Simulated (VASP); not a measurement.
# MgI2 (R3m) in VASP: notebook, part 2 of 2

VASP 6.6.1. The steps go on from the part before.

## Step 3: Single point, r2SCAN (epitaxial xy strain -1.5%)

POSCAR

```
MgI2
1.0
    1.9970652229      1.1530061440      7.2810807695
   -1.9970652229      1.1530061440      7.2810807695
    0.0000000000     -2.3060122880      7.2810807695
Mg I
1 2
Direct
   -0.0000100360     -0.0000100360     -0.0000100360
    0.4179194844      0.4179194844      0.4179194844
    0.2487572183      0.2487572183      0.2487572183
```

INCAR.step1

```
SYSTEM = MgI2
ALGO = Normal ; EDIFF = 1E-4
ENCUT = 520 ; GGA = PE
ISMEAR = 0 ; LASPH = .True.
LCHARG = .False. ; LREAL = .False.
LWAVE = .True. ; NBANDS = 15
NELM = 60 ; PREC = Accurate
SIGMA = 0.01
```

INCAR.step2

```
SYSTEM = MgI2
ALGO = Normal ; EDIFF = 1E-6
ENCUT = 520 ; ISIF = 2
ISMEAR = 0 ; ISTART = 1
LASPH = .True. ; LCHARG = .True.
LELF = .True. ; LMIXTAU = .True.
LREAL = .False. ; LVHAR = .True.
LWAVE = .False. ; METAGGA = R2SCAN
NBANDS = 15 ; NELM = 60
PREC = Accurate ; SIGMA = 0.01
```

KPOINTS

```
k-points
0
Gamma
  8 8 8
  0 0 0
```

Potentials or basis: VASP PAW PBE potentials, release 64 (Mg, I).

The run is started by

```bash
cat potpaw_PBE.64/Mg/POTCAR potpaw_PBE.64/I/POTCAR > POTCAR
cp INCAR.step1 INCAR
mpirun -np 1 vasp_std > vasp.out
cp INCAR.step2 INCAR
mpirun -np 1 vasp_std > vasp.out
```

OUTCAR:

```text
SYSTEM = MgI2
   EDIFF = 1E-6
   ENCUT = 520
   ISIF = 2
   ISMEAR = 0
   ISTART = 1
   LASPH = .True.
   LREAL = .False.
   METAGGA = R2SCAN
   NELM = 60
   PREC = Accurate

 ion  position               nearest neighbor table
   1  1.000  1.000  1.000-   3 2.95   3 2.95   3 2.95   2 2.96   2 2.96   2 2.96
   2  0.418  0.418  0.418-   1 2.96   1 2.96   1 2.96
   3  0.249  0.249  0.249-   1 2.95   1 2.95   1 2.95

  LATTYP: Found a trigonal (rhomboedric) cell.
 ALAT       =     7.6375277312
 COS(alpha) =     0.8632558068

  Lattice vectors:

 A1 = (   1.9970652229,   1.1530061440,   7.2810807695)
 A2 = (  -1.9970652229,   1.1530061440,   7.2810807695)
 A3 = (   0.0000000000,  -2.3060122880,   7.2810807695)

Analysis of symmetry for initial positions (statically):
=====================================================================
 Subroutine PRICEL returns:
 Original cell was already a primitive cell.

 Routine SETGRP: Setting up the symmetry group for a
 trigonal (rhombohedral) supercell.

 Subroutine GETGRP returns: Found  6 space group operations
 (whereof  6 operations were pure point group operations)
 out of a pool of 12 trial point group operations.

The static configuration has the point symmetry C_3v.

Analysis of symmetry for dynamics (positions and initial velocities):
=====================================================================
 Subroutine PRICEL returns:
 Original cell was already a primitive cell.

 Routine SETGRP: Setting up the symmetry group for a
 trigonal (rhombohedral) supercell.

 Subroutine GETGRP returns: Found  6 space group operations
 (whereof  6 operations were pure point group operations)
 out of a pool of 12 trial point group operations.

The dynamic configuration has the point symmetry C_3v.

 Subroutine INISYM returns: Found  6 space group operations
 (whereof  6 operations are pure point group operations),
 and found     1 'primitive' translations

[... 127 lines left out ...]
 non-spin polarized calculation
 Gauss-broadening in eV      SIGMA  =   0.01
  energy-cutoff  :      520.00
  volume of cell :      100.59
 maximum number of plane-waves:      2739
 NGX is ok and might be reduce to    60

 number of electron      15.9999999 magnetization

 Free energy of the ion-electron system (eV)
  ---------------------------------------------------
  ext. energy  EPLUGINS =         0.00000000
  ---------------------------------------------------
  free energy    TOTEN  =       -56.37028233 eV

  energy without entropy =      -56.37028233  energy(sigma->0) =      -56.37028233

 E-fermi :   2.7849     XC(G=0):  -8.6765

 val. band max:        2.7026038344   @ k =   0.5000   0.5000   0.5000
 cond. band min:       5.8287389474   @ k =   0.5000   0.0000   0.0000
 fundamental gap:      3.1261351130
 Fermi energy:         2.7849390559

 k-point     1 :       0.0000    0.0000    0.0000
  band No.  band energies     occupation
      1     -10.2607      2.00000
      2      -9.5683      2.00000
      3      -1.7008      2.00000
      4       2.0310      2.00000
      5       2.2245      2.00000
      6       2.2245      2.00000
      7       2.5922      2.00000
      8       2.5922      2.00000
      9       6.2208      0.00000
     10       9.0471      0.00000
     11       9.4462      0.00000
     12       9.8700      0.00000
     13       9.8700      0.00000
     14      11.6754      0.00000
[... 401 lines left out ...]
      2      -9.3426      2.00000
      3      -1.0666      2.00000
      4       0.0332      2.00000
      5       0.8186      2.00000
      6       1.7559      2.00000
      7       1.8896      2.00000
      8       2.1233      2.00000
      9       6.9376      0.00000
     10       7.8594      0.00000
     11       9.2235      0.00000
     12      10.0730      0.00000
     13      10.4650      0.00000
     14      11.4884      0.00000
     15      12.0688      0.00000

 [... further k-points ...]

------------------------ aborting loop because EDIFF is reached ----------------------------------------

  FORCE on cell =-STRESS in cart. coord.  units (eV):
  Direction    XX          YY          ZZ          XY          YZ          ZX
  --------------------------------------------------------------------------------------
  -------------------------------------------------------------------------------------
  Total        1.1307765      1.1307765      0.3484181      0.0000000      0.0000000     -0.0000000
  in kB       18.0101114     18.0101114      5.5493263      0.0000000      0.0000000     -0.0000000
  external PRESSURE =      13.8565163 kB  Pullay stress =       0.0000000 kB

 VOLUME and BASIS-vectors are now :
 -----------------------------------------------------------------------------
  energy-cutoff  :      520.00
  volume of cell :      100.59
      direct lattice vectors                 reciprocal lattice vectors
     1.997065223  1.153006144  7.281080769     0.250367386  0.144549678  0.045780749
    -1.997065223  1.153006144  7.281080769    -0.250367386  0.144549678  0.045780749
     0.000000000 -2.306012288  7.281080769     0.000000000 -0.289099356  0.045780749

 POSITION                                       TOTAL-FORCE (eV/Angst)
 -----------------------------------------------------------------------------------
      0.00000      0.00000     21.84302         0.000000     -0.000000      0.000114
      0.00000      0.00000      9.12872         0.000000      0.000000     -0.043856
      0.00000      0.00000      5.43366         0.000000     -0.000000      0.043742
 -----------------------------------------------------------------------------------
    total drift:                               -0.000000      0.000000     -0.000080

  FREE ENERGIE OF THE ION-ELECTRON SYSTEM (eV)
  ---------------------------------------------------
  free  energy   TOTEN  =       -56.3702823266 eV

  energy  without entropy=      -56.3702823266  energy(sigma->0) =      -56.37028233
```

It took 33 min on 1 thread of Intel Xeon 8259CL, shared host; peak memory 0.6 GiB.

What came out:

```yaml
Free_energy: -56.3703 eV
Pressure: 1.4 GPa
Largest_force: 0.044 eV/Å
Band_gap_on_the_k_mesh: 3.13 eV (least direct gap 3.63 eV)
```

Forces on the atoms (eV/Å):
```
Mg   0.000  0.000  0.000
I    0.000  0.000 -0.044
I    0.000  0.000  0.044
```

Caveat: the cell differs from its parent crystal (epitaxial xy strain -1.5%); the PAW data sets were made with another functional, which shifts forces and pressure a little; spin-orbit coupling is left out, which moves the levels of the heavy elements. A k mesh can miss the band edges.

## Step 4: Single point, r2SCAN

This run uses another cell than the first one, of 34.44 Å³/atom.

POSCAR

```
MgI2
1.0
    2.0274773836      1.1705646132      7.2554234701
   -2.0274773836      1.1705646132      7.2554234701
    0.0000000000     -2.3411292264      7.2554234701
Mg I
1 2
Direct
   -0.0000100360     -0.0000100360     -0.0000100360
    0.4179194844      0.4179194844      0.4179194844
    0.2487572183      0.2487572183      0.2487572183
```

INCAR.step1

```
ALGO     = Normal         # electronic algorithm
EDIFF    = 1E-4           # SCF threshold, eV
ENCUT    = 520            # plane-wave cutoff, eV
GGA      = PE             # functional
ISMEAR   = 0              # smearing method
LASPH    = T              # aspherical terms in the spheres
LCHARG   = F              # write CHGCAR
LREAL    = F              # projectors in reciprocal space
LWAVE    = T              # write WAVECAR
NBANDS   = 15             # bands
NELM     = 100            # most SCF steps
PREC     = Accurate       # precision mode
SIGMA    = 0.01           # smearing width, eV
```

INCAR.step2

```
ALGO     = Normal         # electronic algorithm
EDIFF    = 1E-7           # SCF threshold, eV
ENCUT    = 520            # plane-wave cutoff, eV
ISIF     = 2              # what is computed and relaxed
ISMEAR   = 0              # smearing method
ISTART   = 1            
LASPH    = T              # aspherical terms in the spheres
LCHARG   = T              # write CHGCAR
LELF     = T              # ELF
LMIXTAU  = T            
LREAL    = F              # projectors in reciprocal space
LVHAR    = T            
LWAVE    = F              # write WAVECAR
METAGGA  = R2SCAN         # meta-GGA
NBANDS   = 15             # bands
NELM     = 100            # most SCF steps
PREC     = Accurate       # precision mode
SIGMA    = 0.01           # smearing width, eV
```

KPOINTS

```
k-points
0
Gamma
  8 8 8
```

The run is started by

```bash
cat potpaw_PBE.64/Mg/POTCAR potpaw_PBE.64/I/POTCAR > POTCAR
cp INCAR.step1 INCAR
mpirun -np 1 vasp_std > vasp.out
cp INCAR.step2 INCAR
mpirun -np 1 vasp_std > vasp.out
```

It took 41 min on 1 thread of Intel Xeon 8259CL, shared host; peak memory 0.6 GiB.

The run converged. Its results:

| Item | Value |
| --- | --- |
| Free energy | -56.3915 eV |
| Pressure | 0.5 GPa |
| Largest force | 0.050 eV/Å |
| Band gap on the k mesh | 3.26 eV (least direct gap 3.58 eV) |

Forces in eV/Å, atoms in the order of the input:
```
Mg   0.000  0.000  0.000
I    0.000  0.000 -0.049
I    0.000  0.000  0.050
```

Levels at points of the mesh, in eV from the valence-band top:
```csv
k point,band 6,band 7,band 8,band 9,band 10,band 11
"(0.00, 0.00, 0.00)",-0.47,-0.11,-0.11,3.47,6.26,6.96
"(0.50, 0.00, 0.00)",-1.28,-0.92,-0.37,3.26,4.12,5.92
"(0.50, 0.50, 0.00)",-1.45,-0.83,-0.69,3.71,4.21,6.00
"(0.50, 0.50, 0.50)",-0.58,0.00,0.00,4.24,6.00,7.05
```

Caveat: the PAW data sets were made with another functional, which shifts forces and pressure a little; spin-orbit coupling is left out, which moves the levels of the heavy elements. A k mesh can miss the band edges.

## Step 5: Overview

| cell | gap on the mesh (eV) | pressure (GPa) | largest force (eV/Å) |
| --- | --- | --- | --- |
| a = 7.417 Å, angles 31.7°, 3 atoms, atomic positions A | 3.27 | 1.0 | 0.05 |
| a = 7.638 Å, angles 30.3°, 3 atoms, atomic positions B | 3.13 | 1.4 | 0.04 |
| a = 7.624 Å, angles 30.8°, 3 atoms, atomic positions B | 3.26 | 0.5 | 0.05 |

Alike in all rows: task single point; level r2SCAN; potentials or basis VASP PAW PBE potentials, release 64 (Mg, I); no spin polarisation; k mesh 8 × 8 × 8; cutoff (eV) 520; smearing gaussian 0.01 eV.

Caveats: the PAW data sets were made with another functional, which shifts forces and pressure a little; spin-orbit coupling is left out, which moves the levels of the heavy elements.

Absolute energies hang on the potentials; compare differences alone.
